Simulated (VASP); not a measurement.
# In (R-3m) in VASP: electric field gradients with PBEsol

Aim: the electric field gradients of In with PBEsol.

Program: VASP 6.6.1. These are calculated values, not measurements. Logs are shortened: lines on timing, memory, paths and dates and some standing lists are left out, and cuts for length are marked.

## 1. The cell of the first run

Symmetry: R-3m, No. 166, trigonal system. Conventional cell: a = 3.339 Å, b = 3.339 Å, c = 23.884 Å, α = 90.00°, β = 90.00°, γ = 120.00°. In (site symmetry -3m) has 12 In at 3.28 to 3.34 Å within 4.3 Å. Within 4.3 Å of In (site symmetry 3m) lie 12 In at 3.27 to 3.34 Å.

## 2. Electric field gradients, PBEsol (zz strain of -3 %)

The input, INCAR:

```
SYSTEM = In
PREC     = Accurate       ! precision mode
ENCUT    = 520            ! plane-wave cutoff, eV
EDIFF    = 1E-8           ! SCF threshold, eV
ISMEAR   = -1             ! smearing method
SIGMA    = 0.05           ! smearing width, eV
LREAL    = .FALSE.        ! projectors in reciprocal space
LASPH    = .TRUE.         ! aspherical terms in the spheres
NELM     = 80             ! most SCF steps
ALGO     = Normal         ! electronic algorithm
ISIF     = 2              ! what is computed and relaxed
LWAVE    = .FALSE.        ! write WAVECAR
LCHARG   = .FALSE.        ! write CHGCAR
GGA      = PS             ! functional
LEFG     = .TRUE.       
NBANDS   = 26             ! bands
```

The input, KPOINTS:

```
regular mesh
0
G
  14 14 14
  0 0 0
```

The input, POSCAR:

```
In
1.0
    1.6696368166      0.9639652655      7.9612393525
   -1.6696368166      0.9639652655      7.9612393525
    0.0000000000     -1.9279305310      7.9612393525
In
3
Direct
    0.0000000000      0.0000000000      0.0000000000
    0.7780122400      0.7780122400      0.7780122400
    0.2219877600      0.2219877600      0.2219877600
```

Potentials or basis: VASP PAW PBE potentials, release 64 (In_d).

The run is started by

```console
$ cat potpaw_PBE.64/In_d/POTCAR > POTCAR
$ mpirun -np 1 vasp_std > vasp.out
```

OUTCAR:

```text
SYSTEM = In
   PREC = Accurate
   ENCUT = 520
   EDIFF = 1E-8
   ISMEAR = -1
   LREAL = .FALSE.
   LASPH = .TRUE.
   NELM = 80
   ISIF = 2
   GGA = PS

 ion  position               nearest neighbor table
   1  0.000  0.000  0.000-   2 3.28   3 3.28   2 3.28   2 3.28   3 3.28   3 3.28
   2  0.778  0.778  0.778-   3 3.27   3 3.27   3 3.27   1 3.28   1 3.28   1 3.28
   3  0.222  0.222  0.222-   2 3.27   2 3.27   2 3.27   1 3.28   1 3.28   1 3.28

  LATTYP: Found a trigonal (rhomboedric) cell.
 ALAT       =     8.1913520349
 COS(alpha) =     0.9169073061

  Lattice vectors:

 A1 = (   1.6696368166,   0.9639652655,   7.9612393525)
 A2 = (  -1.6696368166,   0.9639652655,   7.9612393525)
 A3 = (   0.0000000000,  -1.9279305310,   7.9612393525)

Analysis of symmetry for initial positions (statically):
=====================================================================
 Subroutine PRICEL returns:
 Original cell was already a primitive cell.

 Routine SETGRP: Setting up the symmetry group for a
 trigonal (rhombohedral) supercell.

 Subroutine GETGRP returns: Found 12 space group operations
 (whereof 12 operations were pure point group operations)
 out of a pool of 12 trial point group operations.

The static configuration has the point symmetry D_3d.

Analysis of symmetry for dynamics (positions and initial velocities):
=====================================================================
 Subroutine PRICEL returns:
 Original cell was already a primitive cell.

 Routine SETGRP: Setting up the symmetry group for a
 trigonal (rhombohedral) supercell.

 Subroutine GETGRP returns: Found 12 space group operations
 (whereof 12 operations were pure point group operations)
 out of a pool of 12 trial point group operations.

The dynamic configuration has the point symmetry D_3d.

 Subroutine INISYM returns: Found 12 space group operations
 (whereof 12 operations are pure point group operations),
 and found     1 'primitive' translations

----------------------------------------------------------------------------------------

                                     Primitive cell

  volume of cell :      76.8803

  direct lattice vectors                    reciprocal lattice vectors
     1.669636817  0.963965265  7.961239352     0.299466324  0.172896963  0.041869528
    -1.669636817  0.963965265  7.961239352    -0.299466324  0.172896963  0.041869528
     0.000000000 -1.927930531  7.961239352     0.000000000 -0.345793926  0.041869528

  length of vectors
     8.191352035  8.191352035  8.191352035     0.348319532  0.348319532  0.348319532

  position of ions in fractional coordinates (direct lattice)
     0.000000000  0.000000000  0.000000000
     0.778012240  0.778012240  0.778012240
     0.221987760  0.221987760  0.221987760

  ion indices of the primitive-cell ions
   primitive index   ion index
                 1           1
                 2           2
                 3           3

----------------------------------------------------------------------------------------

 KPOINTS: regular mesh

Automatic generation of k-mesh.
 Grid dimensions read from file:
 generate k-points for:   14   14   14

 Generating k-lattice:

  Cartesian coordinates                     Fractional coordinates (reciprocal lattice)
     0.021390452  0.012349783  0.002990681     0.071428571  0.000000000 -0.000000000
    -0.021390452  0.012349783  0.002990681     0.000000000  0.071428571 -0.000000000
     0.000000000 -0.024699566  0.002990681    -0.000000000 -0.000000000  0.071428571

  Length of vectors
     0.024879967  0.024879967  0.024879967

  Shift w.r.t. Gamma in fractional coordinates (k-lattice)
     0.000000000  0.000000000  0.000000000

 Subroutine IBZKPT returns following result:
 ===========================================

 Found    288 irreducible k-points:

 Following reciprocal coordinates:
            Coordinates               Weight
  0.000000  0.000000  0.000000      1.000000
  0.071429  0.000000  0.000000      6.000000
  0.142857  0.000000 -0.000000      6.000000
  0.214286  0.000000  0.000000      6.000000
  0.285714  0.000000 -0.000000      6.000000
  0.357143 -0.000000 -0.000000      6.000000
[... 16 lines left out ...]
  0.214286  0.142857  0.000000     12.000000
  0.285714  0.142857  0.000000     12.000000
 [... further k-points ...]
   k-points           NKPTS =    288   k-points in BZ     NKDIM =    288   number of bands    NBANDS=     26
   number of dos      NEDOS =    301   number of ions     NIONS =      3
   total plane-waves  NPLWV = 262144
   dimension x,y,z NGX =    64 NGY =   64 NGZ =   64
   dimension x,y,z NGXF=   128 NGYF=  128 NGZF=  128
   ions per type =               3
   NGX,Y,Z   is equivalent  to a cutoff of  12.99, 12.99, 12.99 a.u.
   NGXF,Y,Z  is equivalent  to a cutoff of  25.98, 25.98, 25.98 a.u.
 SYSTEM =  In
   PREC   = accura    normal or accurate (medium, high low for compatibility)
   ISTART =      0    job   : 0-new  1-cont  2-samecut
   ICHARG =      2    charge: 1-file 2-atom 10-const
   ISPIN  =      1    spin polarized calculation?
   LNONCOLLINEAR =      F non collinear calculations
   LSORBIT =      F    spin-orbit coupling
   LASPH  =      T    aspherical Exc in radial PAW
   ENCUT  =  520.0 eV  38.22 Ry    6.18 a.u.  15.23 15.23 15.23*2*pi/ulx,y,z
   NELM   =     80;   NELMIN=  2; NELMDL= -5     # of ELM steps
   EDIFF  = 0.1E-07   stopping-criterion for ELM
   LREAL  =      F    real-space projection
   EDIFFG = 0.1E-06   stopping-criterion for IOM
   NSW    =      0    number of steps for IOM
   IBRION =     -1    ionic relax: 0-MD 1-quasi-New 2-CG
   NFREE  =      0    steps in history (QN), initial steepest desc. (CG)
   ISIF   =      2    stress and relaxation
   ISYM   =      2    0-nonsym 1-usesym 2-fastsym
   POTIM  = 0.5000    time-step for ionic-motion
   TEBEG  =    0.0;   TEEND  =   0.0 temperature during run
   PSTRESS=    0.0 pullay stress
   NELECT =      39.0000    total number of electrons
   NUPDOWN=      -1.0000    fix difference up-down
   EMIN   =  10.00;   EMAX   =-10.00  energy-range for DOS
   EFERMI =   0.00;   METHOD = LEGACY
   ISMEAR =    -1;   SIGMA  =   0.05  broadening in eV -4-tet -1-fermi 0-gaus
   EFERMI_NEDOS =   21; number of points for ismear=-14 and -15
   IALGO  =     38    algorithm
   IMIX   =      4    mixing-type and parameters
     AMIX     =   0.40;   BMIX     =  1.00
     AMIX_MAG =   1.60;   BMIX_MAG =  1.00
  volume/ion in A,a.u.               =      25.63       172.94
  Fermi-wavevector in a.u.,A,eV,Ry     =   1.305643  2.467308 23.193917  1.704705
  Thomas-Fermi vector in A             =   2.436499
   LORBIT       =      0    0 simple, 1 ext, 2 COOP (PROOUT), +10 PAW based schemes
   GGA     = PS    functional components
   LHFCALC =     F    Hartree Fock is set to
   AEXX    =    0.0000 exact exchange contribution
   IVDW    =     0    specifies the selected vdW correction
   LEPSILON=     F    determine dielectric tensor
   LRPA    =     F    only Hartree local field effects (RPA)
 non-spin polarized calculation
  energy-cutoff  :      520.00
  volume of cell :       76.88
 maximum number of plane-waves:      2093
 NGX is ok and might be reduce to    64

 number of electron      39.0000005 magnetization

 Free energy of the ion-electron system (eV)
  ---------------------------------------------------
  ext. energy  EPLUGINS =         0.00000000
  ---------------------------------------------------
  free energy    TOTEN  =        -8.93286939 eV

  energy without entropy =       -8.92016161  energy(sigma->0) =       -8.92651550

 E-fermi :   7.5876     XC(G=0): -10.5041

 val. band max:        7.5865765979   @ k =  -0.2143   0.3571   0.0714
 cond. band min:       7.5898692836   @ k =  -0.2857  -0.3571   0.2143
 fundamental gap:      0.0032926857
 Fermi energy:         7.5876365691

 k-point     1 :       0.0000    0.0000    0.0000
  band No.  band energies     occupation
      1      -7.0164      2.00000
      2      -7.0144      2.00000
      3      -6.9727      2.00000
      4      -6.9727      2.00000
      5      -6.9486      2.00000
      6      -6.9397      2.00000
[... 18 lines left out ...]
     25      17.7766      0.00000
     26      17.7766      0.00000

 k-point     2 :       0.0714    0.0000    0.0000
  band No.  band energies     occupation
      1      -7.0141      2.00000
      2      -7.0124      2.00000
      3      -6.9751      2.00000
      4      -6.9611      2.00000
      5      -6.9588      2.00000
      6      -6.9272      2.00000
[... 18 lines left out ...]
     25      17.0825      0.00000
     26      17.7750      0.00000

 k-point     3 :       0.1429    0.0000   -0.0000
  band No.  band energies     occupation
      1      -7.0316      2.00000
      2      -7.0158      2.00000
      3      -6.9717      2.00000
      4      -6.9532      2.00000
      5      -6.9361      2.00000
      6      -6.9186      2.00000
[... 18 lines left out ...]
     25      15.9384      0.00000
     26      16.8311      0.00000

 k-point     4 :       0.2143    0.0000    0.0000
  band No.  band energies     occupation
      1      -7.0655      2.00000
      2      -7.0383      2.00000
      3      -6.9708      2.00000
      4      -6.9428      2.00000
      5      -6.9307      2.00000
      6      -6.9209      2.00000
[... 18 lines left out ...]
     25      14.2071      0.00000
     26      16.0244      0.00000
[... 496 lines left out ...]
      1      -7.0364      2.00000
      2      -7.0035      2.00000
      3      -6.9714      2.00000
      4      -6.9566      2.00000
      5      -6.9391      2.00000
      6      -6.9287      2.00000
[... 18 lines left out ...]
     25      16.0989      0.00000
     26      17.1438      0.00000

 k-point    23 :       0.2143    0.1429    0.0000
  band No.  band energies     occupation
      1      -7.0420      2.00000
      2      -7.0110      2.00000
      3      -6.9847      2.00000
      4      -6.9585      2.00000
      5      -6.9268      2.00000
      6      -6.9186      2.00000
[... 18 lines left out ...]
     25      15.9915      0.00000
     26      16.2153      0.00000

 k-point    24 :       0.2857    0.1429    0.0000
  band No.  band energies     occupation
      1      -7.0394      2.00000
      2      -7.0298      2.00000
      3      -7.0029      2.00000
      4      -6.9622      2.00000
      5      -6.9245      2.00000
      6      -6.9226      2.00000
[... 18 lines left out ...]
     25      14.0442      0.00000
     26      15.4975      0.00000

 [... further k-points ...]
[... 5 lines left out ...]
  --------------------------------------------------------------------------------------
  -------------------------------------------------------------------------------------
  Total       -0.1138941     -0.1138941      0.3002226     -0.0000000      0.0000000      0.0000000
  in kB       -2.3735405     -2.3735405      6.2566045     -0.0000000      0.0000000      0.0000000
  external PRESSURE =       0.5031745 kB  Pullay stress =       0.0000000 kB

 VOLUME and BASIS-vectors are now :
 -----------------------------------------------------------------------------
  energy-cutoff  :      520.00
  volume of cell :       76.88
      direct lattice vectors                 reciprocal lattice vectors
     1.669636817  0.963965265  7.961239352     0.299466324  0.172896963  0.041869528
    -1.669636817  0.963965265  7.961239352    -0.299466324  0.172896963  0.041869528
     0.000000000 -1.927930531  7.961239352     0.000000000 -0.345793926  0.041869528

 POSITION                                       TOTAL-FORCE (eV/Angst)
 -----------------------------------------------------------------------------------
      0.00000      0.00000      0.00000         0.000000      0.000000      0.000000
      0.00000      0.00000     18.58182         0.000000     -0.000000     -0.022783
      0.00000      0.00000      5.30189         0.000000      0.000000      0.022783
 -----------------------------------------------------------------------------------
    total drift:                                0.000000      0.000000     -0.000000

  FREE ENERGIE OF THE ION-ELECTRON SYSTEM (eV)
  ---------------------------------------------------
  free  energy   TOTEN  =        -8.9328693910 eV

  energy  without entropy=       -8.9201616091  energy(sigma->0) =       -8.92651550

 Electric field gradients (V/A^2)
---------------------------------------------------------------------
 ion       V_xx      V_yy      V_zz      V_xy      V_xz      V_yz
---------------------------------------------------------------------
   1       3.855     3.855    -7.710     0.000    -0.000    -0.000
   2       7.505     7.505   -15.010     0.000     0.000    -0.000
   3       7.505     7.505   -15.010     0.000     0.000    -0.000
---------------------------------------------------------------------

 Electric field gradients after diagonalization (V/A^2)
 (convention: |V_zz| > |V_xx| > |V_yy|)
----------------------------------------------------------------------
 ion       V_xx      V_yy      V_zz     asymmetry (V_yy - V_xx)/ V_zz
----------------------------------------------------------------------
   1       3.855     3.855    -7.710       0.000
   2       7.505     7.505   -15.010       0.000
   3       7.505     7.505   -15.010       0.000
----------------------------------------------------------------------

           NMR quadrupolar parameters

 Cq : quadrupolar parameter    Cq=e*Q*V_zz/h
 eta: asymmetry parameters     (V_yy - V_xx)/ V_zz
 Q  : nuclear electric quadrupole moment in mb (millibarn)
----------------------------------------------------------------------
 ion       Cq(MHz)       eta       Q (mb)
----------------------------------------------------------------------
   1      -0.019       0.000       1.000
   2      -0.036       0.000       1.000
   3      -0.036       0.000       1.000
----------------------------------------------------------------------
```

It took 1.6 h on 1 thread of Intel Xeon 8259CL, shared host; peak memory 0.83 GiB.

What came out:

```
Free energy                             : -8.9329 eV
Pressure                                : 0.1 GPa
Largest force                           : 0.023 eV/Å
Band gap on the k mesh                  : zero (an odd number of electrons rules out a gap without spin polarisation)
Largest electric field gradient by atom : In -7.7, -15.0 (each value once) V/Å²
```

Forces in eV/Å, atoms in the order of the input:
```
In   0.000  0.000  0.000
In   0.000  0.000 -0.023
In   0.000  0.000  0.023
```

Levels at points of the mesh, in eV from the Fermi level:
```csv
k point,band 16,band 17,band 18,band 19,band 20,band 21,band 22,band 23
"(0.00, 0.00, 0.00)",-9.71,-7.09,-7.06,0.89,0.91,8.58,8.58,8.68
"(0.50, 0.00, 0.00)",-4.95,-4.35,-3.03,-2.86,-1.12,-0.97,3.56,4.38
"(0.50, 0.50, 0.00)",-4.68,-4.40,-3.57,-3.18,-0.33,-0.11,2.08,3.52
"(0.50, 0.50, 0.50)",-9.07,-9.05,-4.04,-3.38,6.51,6.56,8.13,8.13
```

Electric field gradients, principal values (V/Å²):
```csv
atom,least,middle,greatest (by size)
1 In,3.855,3.855,-7.710
2 In,7.505,7.505,-15.010
3 In,7.505,7.505,-15.010
```

Caveat: the cell differs from its parent crystal (zz strain of -3 %); without QUAD_EFG the Cq values of the log hold for a quadrupole moment of 1 mb, not for the nuclei; the PAW data sets were made with another functional, which shifts forces and pressure a little; spin-orbit coupling is left out, which moves the levels of the heavy elements.
